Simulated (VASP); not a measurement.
Here is a VASP 6.6.1 calculation.

File INCAR:

```
SYSTEM = RbNa3Te2
PREC     = Accurate       ! precision mode
ENCUT    = 520            ! plane-wave cutoff, eV
EDIFF    = 1E-6           ! SCF threshold, eV
ISMEAR   = 0              ! smearing method
SIGMA    = 0.02           ! smearing width, eV
LREAL    = .FALSE.        ! projectors in reciprocal space
LASPH    = .TRUE.         ! aspherical terms in the spheres
NELM     = 100            ! most SCF steps
ALGO     = Normal         ! electronic algorithm
ISIF     = 2              ! what is computed and relaxed
LWAVE    = .FALSE.        ! write WAVECAR
LCHARG   = .FALSE.        ! write CHGCAR
GGA      = PE             ! functional
NBANDS   = 30             ! bands
```

The input KPOINTS:

```
Automatic mesh
0
G
  6 6 4
  0 0 0
```

File POSCAR:

```
RbNa3Te2
1.0
    5.2553253354      0.0000000000      0.0000000000
   -2.6276626677      4.5512452456      0.0000000000
    0.0000000000      0.0000000000      8.6270922240
Rb Na Te
1 3 2
Direct
    0.0000000000      0.0000000000      0.0000000000
    0.3333333333      0.6666666667      0.3406227343
    0.6666666667      0.3333333333      0.6593772657
    0.0000000000      0.0000000000      0.5000000000
    0.3333333333      0.6666666667      0.7158102127
    0.6666666667      0.3333333333      0.2841897873
```

Potentials or basis: VASP PAW PBE potentials, release 64 (Rb_sv, Na_pv, Te).

The run is started by

```bash
$ cat potpaw_PBE.64/Rb_sv/POTCAR potpaw_PBE.64/Na_pv/POTCAR potpaw_PBE.64/Te/POTCAR > POTCAR
$ mpirun -np 1 vasp_std > vasp.out
```

(1) Predict the pressure.

(2) What does it give for the largest force?

Answers

(1) 0.0 GPa.

(2) 0.007 eV/Å.

Cost: the PBE single point behind this (6 atoms in its input) took 4.1 min of wall time on one MPI rank of Intel Xeon 8259CL. The host was shared, so the time is rough.
